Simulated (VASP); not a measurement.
# GeSeO in VASP: a series of runs

The runs below take GeSeO through single point, with LDA, PBEsol.

Everything below comes from runs of VASP 6.6.1. Logs are shortened: lines on timing, memory, paths and dates and some standing lists are left out, and cuts for length are marked.

## 1. The cell of the first run

The cell holds a slab with vacuum, 3 atoms: a = 3.157 Å, b = 3.157 Å, c = 28.841 Å, α = 90.00°, β = 90.00°, γ = 120.00°.

## 2. Single point, LDA

INCAR reads:

```
  PREC = Accurate
  ENCUT = 520
  EDIFF = 1E-6
  ISMEAR = -1
  SIGMA = 0.02
  LREAL = F
  LASPH = T
  NELM = 80
  ALGO = Normal
  ISIF = 2
  LWAVE = F
  LCHARG = F
  LDIPOL = T
  IDIPOL = 3
  DIPOL = 0.5 0.5 0.312
  NBANDS = 20
```

KPOINTS reads:

```
regular mesh
0
Gamma
  12 12 1
```

POSCAR reads:

```
GeSeO
1.0
    3.1565453505      0.0000000000      0.0000000000
   -1.5782726753      2.7336484617      0.0000000000
    0.0000000000      0.0000000000     28.8412363048
Ge O Se
1 1 1
Direct
    0.0000000000      0.0000000000      0.3221094998
    0.3333333333      0.6666666667      0.3520466144
    0.6666666667      0.3333333333      0.2620034774
```

Potentials or basis: VASP PAW LDA potentials, release 64 (Ge_d, O, Se).

Started as:

```sh
$ cat potpaw_LDA.64/Ge_d/POTCAR potpaw_LDA.64/O/POTCAR potpaw_LDA.64/Se/POTCAR > POTCAR
$ mpirun -np 1 vasp_std > vasp.out
```

OUTCAR:

```text
PREC = Accurate
   ENCUT = 520
   EDIFF = 1E-6
   ISMEAR = -1
   LREAL = F
   LASPH = T
   NELM = 80
   ISIF = 2

 ion  position               nearest neighbor table
   1  0.000  0.000  0.322-   2 2.02   2 2.02   2 2.02   3 2.52   3 2.52   3 2.52
   2  0.333  0.667  0.352-   1 2.02   1 2.02   1 2.02
   3  0.667  0.333  0.262-   1 2.52   1 2.52   1 2.52

  LATTYP: Found a hexagonal cell.
 ALAT       =     3.1565453505
 C/A-ratio  =     9.1369624391

  Lattice vectors:

 A1 = (   3.1565453505,   0.0000000000,   0.0000000000)
 A2 = (  -1.5782726753,   2.7336484617,   0.0000000000)
 A3 = (   0.0000000000,   0.0000000000,  28.8412363048)

Analysis of symmetry for initial positions (statically):
=====================================================================
 Subroutine PRICEL returns:
 Original cell was already a primitive cell.

 Routine SETGRP: Setting up the symmetry group for a
 hexagonal supercell.

 Subroutine GETGRP returns: Found  6 space group operations
 (whereof  6 operations were pure point group operations)
 out of a pool of 24 trial point group operations.

The static configuration has the point symmetry C_3v.

Analysis of symmetry for dynamics (positions and initial velocities):
=====================================================================
 Subroutine PRICEL returns:
 Original cell was already a primitive cell.

 Routine SETGRP: Setting up the symmetry group for a
 hexagonal supercell.

 Subroutine GETGRP returns: Found  6 space group operations
 (whereof  6 operations were pure point group operations)
 out of a pool of 24 trial point group operations.

The dynamic configuration has the point symmetry C_3v.

 Subroutine INISYM returns: Found  6 space group operations
 (whereof  6 operations are pure point group operations),
 and found     1 'primitive' translations

----------------------------------------------------------------------------------------

                                     Primitive cell

  volume of cell :     248.8677

  direct lattice vectors                    reciprocal lattice vectors
     3.156545351  0.000000000  0.000000000     0.316802038  0.182905742  0.000000000
    -1.578272675  2.733648462  0.000000000     0.000000000  0.365811484  0.000000000
     0.000000000  0.000000000 28.841236305     0.000000000  0.000000000  0.034672577

  length of vectors
     3.156545351  3.156545350 28.841236305     0.365811484  0.365811484  0.034672577

  position of ions in fractional coordinates (direct lattice)
     0.000000000  0.000000000  0.322109500
     0.333333333  0.666666667  0.352046614
     0.666666667  0.333333333  0.262003477

  ion indices of the primitive-cell ions
   primitive index   ion index
                 1           1
                 2           2
                 3           3

----------------------------------------------------------------------------------------

 KPOINTS: regular mesh

Automatic generation of k-mesh.
 Grid dimensions read from file:
 generate k-points for:   12   12    1

 Generating k-lattice:

  Cartesian coordinates                     Fractional coordinates (reciprocal lattice)
     0.026400170  0.015242145  0.000000000     0.083333333  0.000000000  0.000000000
     0.000000000  0.030484290  0.000000000     0.000000000  0.083333333  0.000000000
     0.000000000  0.000000000  0.034672577     0.000000000  0.000000000  1.000000000

  Length of vectors
     0.030484290  0.030484290  0.034672577

  Shift w.r.t. Gamma in fractional coordinates (k-lattice)
     0.000000000  0.000000000  0.000000000

 Subroutine IBZKPT returns following result:
 ===========================================

 Found     19 irreducible k-points:

 Following reciprocal coordinates:
            Coordinates               Weight
  0.000000  0.000000  0.000000      1.000000
  0.083333  0.000000  0.000000      6.000000
  0.166667  0.000000  0.000000      6.000000
  0.250000  0.000000  0.000000      6.000000
  0.333333  0.000000  0.000000      6.000000
  0.416667  0.000000  0.000000      6.000000
[... 11 lines left out ...]
  0.333333  0.250000  0.000000     12.000000
  0.333333  0.333333  0.000000      2.000000
   k-points           NKPTS =     19   k-points in BZ     NKDIM =     19   number of bands    NBANDS=     20
   number of dos      NEDOS =    301   number of ions     NIONS =      3
   total plane-waves  NPLWV = 124416
   dimension x,y,z NGX =    24 NGY =   24 NGZ =  216
   dimension x,y,z NGXF=    48 NGYF=   48 NGZF=  432
   ions per type =               1   1   1
   NGX,Y,Z   is equivalent  to a cutoff of  12.64, 12.64, 12.45 a.u.
   NGXF,Y,Z  is equivalent  to a cutoff of  25.28, 25.28, 24.90 a.u.
 SYSTEM =  unknown system
   PREC   = accura    normal or accurate (medium, high low for compatibility)
   ISTART =      0    job   : 0-new  1-cont  2-samecut
   ICHARG =      2    charge: 1-file 2-atom 10-const
   ISPIN  =      1    spin polarized calculation?
   LNONCOLLINEAR =      F non collinear calculations
   LSORBIT =      F    spin-orbit coupling
   LASPH  =      T    aspherical Exc in radial PAW
   ENCUT  =  520.0 eV  38.22 Ry    6.18 a.u.   5.87  5.87 53.63*2*pi/ulx,y,z
   NELM   =     80;   NELMIN=  2; NELMDL= -5     # of ELM steps
   EDIFF  = 0.1E-05   stopping-criterion for ELM
   LREAL  =      F    real-space projection
   EDIFFG = 0.1E-04   stopping-criterion for IOM
   NSW    =      0    number of steps for IOM
   IBRION =     -1    ionic relax: 0-MD 1-quasi-New 2-CG
   NFREE  =      0    steps in history (QN), initial steepest desc. (CG)
   ISIF   =      2    stress and relaxation
   ISYM   =      2    0-nonsym 1-usesym 2-fastsym
   POTIM  = 0.5000    time-step for ionic-motion
   TEBEG  =    0.0;   TEEND  =   0.0 temperature during run
   PSTRESS=    0.0 pullay stress
   NELECT =      26.0000    total number of electrons
   NUPDOWN=      -1.0000    fix difference up-down
   EMIN   =  10.00;   EMAX   =-10.00  energy-range for DOS
   EFERMI =   0.00;   METHOD = LEGACY
   ISMEAR =    -1;   SIGMA  =   0.02  broadening in eV -4-tet -1-fermi 0-gaus
   EFERMI_NEDOS =   21; number of points for ismear=-14 and -15
   IALGO  =     38    algorithm
   IMIX   =      4    mixing-type and parameters
     AMIX     =   0.40;   BMIX     =  1.00
     AMIX_MAG =   1.60;   BMIX_MAG =  1.00
  volume/ion in A,a.u.               =      82.96       559.81
  Fermi-wavevector in a.u.,A,eV,Ry     =   0.771039  1.457053  8.088682  0.594501
  Thomas-Fermi vector in A             =   1.872372
   LORBIT       =      0    0 simple, 1 ext, 2 COOP (PROOUT), +10 PAW based schemes
   GGA     = CA    functional components
   LHFCALC =     F    Hartree Fock is set to
   AEXX    =    0.0000 exact exchange contribution
   IVDW    =     0    specifies the selected vdW correction
   LEPSILON=     F    determine dielectric tensor
   LRPA    =     F    only Hartree local field effects (RPA)
 non-spin polarized calculation
  energy-cutoff  :      520.00
  volume of cell :      248.87
 maximum number of plane-waves:      6742
 NGX is ok and might be reduce to    24
   NGX = 11   NGY = 11   NGZ =107

 number of electron      25.9999993 magnetization

 dipolmoment           0.000000      0.000000      0.040413 electrons x Angstroem

 Free energy of the ion-electron system (eV)
  ---------------------------------------------------
  ext. energy  EPLUGINS =         0.00000000
  ---------------------------------------------------
  free energy    TOTEN  =       -16.31277928 eV

  energy without entropy =      -16.31085208  energy(sigma->0) =      -16.31181568

 E-fermi :  -3.1953     XC(G=0):  -2.4347

 val. band max:       -3.2248034533   @ k =   0.4167   0.0833   0.0000
 cond. band min:      -3.1208379986   @ k =   0.0833   0.0833   0.0000
 fundamental gap:      0.1039654546
 Fermi energy:        -3.1953150087

 k-point     1 :       0.0000    0.0000    0.0000
  band No.  band energies     occupation
      1     -29.1212      2.00000
      2     -29.1212      2.00000
      3     -29.1104      2.00000
      4     -29.0570      2.00000
      5     -29.0570      2.00000
      6     -23.6158      2.00000
[... 12 lines left out ...]
     19       2.5144      0.00000
     20       2.5144      0.00000

 k-point     2 :       0.0833    0.0000    0.0000
  band No.  band energies     occupation
      1     -29.1316      2.00000
      2     -29.1172      2.00000
      3     -29.1021      2.00000
      4     -29.0597      2.00000
      5     -29.0571      2.00000
      6     -23.5470      2.00000
[... 12 lines left out ...]
     19       2.5401      0.00000
     20       2.6948      0.00000

 k-point     3 :       0.1667    0.0000    0.0000
  band No.  band energies     occupation
      1     -29.1514      2.00000
      2     -29.1069      2.00000
      3     -29.0893      2.00000
      4     -29.0659      2.00000
      5     -29.0570      2.00000
      6     -23.3509      2.00000
[... 12 lines left out ...]
     19       2.9464      0.00000
     20       3.0688      0.00000

 k-point     4 :       0.2500    0.0000    0.0000
  band No.  band energies     occupation
      1     -29.1762      2.00000
      2     -29.0950      2.00000
      3     -29.0821      2.00000
      4     -29.0665      2.00000
      5     -29.0546      2.00000
      6     -23.0611      2.00000
[... 314 lines left out ...]
 k-point    18 :       0.3333    0.2500    0.0000
  band No.  band energies     occupation
      1     -29.2011      2.00000
      2     -29.1076      2.00000
      3     -29.0751      2.00000
      4     -29.0570      2.00000
      5     -29.0443      2.00000
      6     -22.2518      2.00000
[... 12 lines left out ...]
     19       6.2103      0.00000
     20       6.7176      0.00000

 k-point    19 :       0.3333    0.3333    0.0000
  band No.  band energies     occupation
      1     -29.1976      2.00000
      2     -29.1123      2.00000
      3     -29.0667      2.00000
      4     -29.0616      2.00000
      5     -29.0478      2.00000
      6     -22.2014      2.00000
[... 12 lines left out ...]
     19       6.4535      0.00000
     20       6.5432      0.00000

------------------------ aborting loop because EDIFF is reached ----------------------------------------

 vacuum level on the upper side and lower side of the slab       (xc-potential included)         0.408        -0.423

  FORCE on cell =-STRESS in cart. coord.  units (eV):
  Direction    XX          YY          ZZ          XY          YZ          ZX
  --------------------------------------------------------------------------------------
  -------------------------------------------------------------------------------------
  Total        0.1906369      0.1906369      0.0940917     -0.0000000     -0.0000000      0.0000000
  in kB        1.2272953      1.2272953      0.6057499     -0.0000000     -0.0000000      0.0000000
  external PRESSURE =       1.0201135 kB  Pullay stress =       0.0000000 kB

 VOLUME and BASIS-vectors are now :
 -----------------------------------------------------------------------------
  energy-cutoff  :      520.00
  volume of cell :      248.87
      direct lattice vectors                 reciprocal lattice vectors
     3.156545351  0.000000000  0.000000000     0.316802038  0.182905742  0.000000000
    -1.578272675  2.733648462  0.000000000     0.000000000  0.365811484  0.000000000
     0.000000000  0.000000000 28.841236305     0.000000000  0.000000000  0.034672577

 POSITION                                       TOTAL-FORCE (eV/Angst)
 -----------------------------------------------------------------------------------
      0.00000      0.00000      9.29004        -0.000000      0.000000     -0.015554
     -0.00000      1.82243     10.15346         0.000000     -0.000000      0.058905
      1.57827      0.91122      7.55650        -0.000000      0.000000     -0.043351
 -----------------------------------------------------------------------------------
    total drift:                                0.000001     -0.000000      0.003330

  FREE ENERGIE OF THE ION-ELECTRON SYSTEM (eV)
  ---------------------------------------------------
  free  energy   TOTEN  =       -16.3127792792 eV

  energy  without entropy=      -16.3108520752  energy(sigma->0) =      -16.31181568

 vacuum level on the upper side and lower side of the slab         2.477         1.630
```

It took 2 min on 1 thread of Intel Xeon Platinum 8259CL at 2.50GHz (Skylake/Cascade Lake), shared host; peak memory 0.32 GiB.

What came out:

```yaml
Free_energy: -16.3128 eV
Largest_force: 0.059 eV/Å
Band_gap_on_the_k_mesh: zero (band 13 reaches -2.31 eV, above the bottom of band 14 at -3.75 eV)
```

Forces in eV/Å, atoms in the order of the input:
```
Ge   0.000  0.000 -0.016
O    0.000  0.000  0.059
Se   0.000  0.000 -0.043
```

## 3. Single point, PBEsol

This run uses another cell than the first one, of 85.25 Å³/atom, 1.028 times its volume.

INCAR reads:

```
  ALGO = Normal
  DIPOL = 0.5 0.5 0.312
  EDIFF = 1E-6
  ENCUT = 520
  GGA = PS
  IDIPOL = 3
  ISIF = 2
  ISMEAR = -1
  LASPH = T
  LCHARG = F
  LDIPOL = T
  LREAL = F
  LWAVE = F
  NBANDS = 20
  NELM = 100
  PREC = Accurate
  SIGMA = 0.02
```

KPOINTS reads:

```
k-points
0
Gamma
  12 12 1
```

POSCAR reads:

```
GeSeO
1.0
    3.1999230863      0.0000000000      0.0000000000
   -1.5999615432      2.7712146829      0.0000000000
    0.0000000000      0.0000000000     28.8412363048
Ge O Se
1 1 1
Direct
    0.0000000000      0.0000000000      0.3216040313
    0.3333333333      0.6666666667      0.3519221969
    0.6666666667      0.3333333333      0.2626333634
```

Potentials or basis: VASP PAW PBE potentials, release 64 (Ge_d, O, Se).

Started as:

```sh
$ cat potpaw_PBE.64/Ge_d/POTCAR potpaw_PBE.64/O/POTCAR potpaw_PBE.64/Se/POTCAR > POTCAR
$ mpirun -np 1 vasp_std > vasp.out
```

It took 2.1 min on 1 thread of Intel Xeon Platinum 8259CL at 2.50GHz (Skylake/Cascade Lake), shared host; peak memory 0.4 GiB.

Results (log left out):

- Free energy: -15.3770 eV
- Largest force: 0.031 eV/Å
- Band gap on the k mesh: zero (band 13 reaches -2.47 eV, above the bottom of band 14 at -3.62 eV)

Forces on the atoms (eV/Å):
```
Ge   0.000  0.000  0.006
O    0.000  0.000  0.025
Se   0.000  0.000 -0.031
```

Levels at points of the mesh, in eV from the Fermi level:
```tsv
k point	band 11	band 12	band 13	band 14	band 15	band 16
(0.00, 0.00, 0.00)	-3.11	-0.87	0.68	0.68	3.93	4.76
(0.50, 0.00, 0.00)	-4.23	-2.53	-1.00	-0.48	3.99	5.16
```

Caveat: the PAW data sets were made with another functional, which shifts forces and pressure a little.
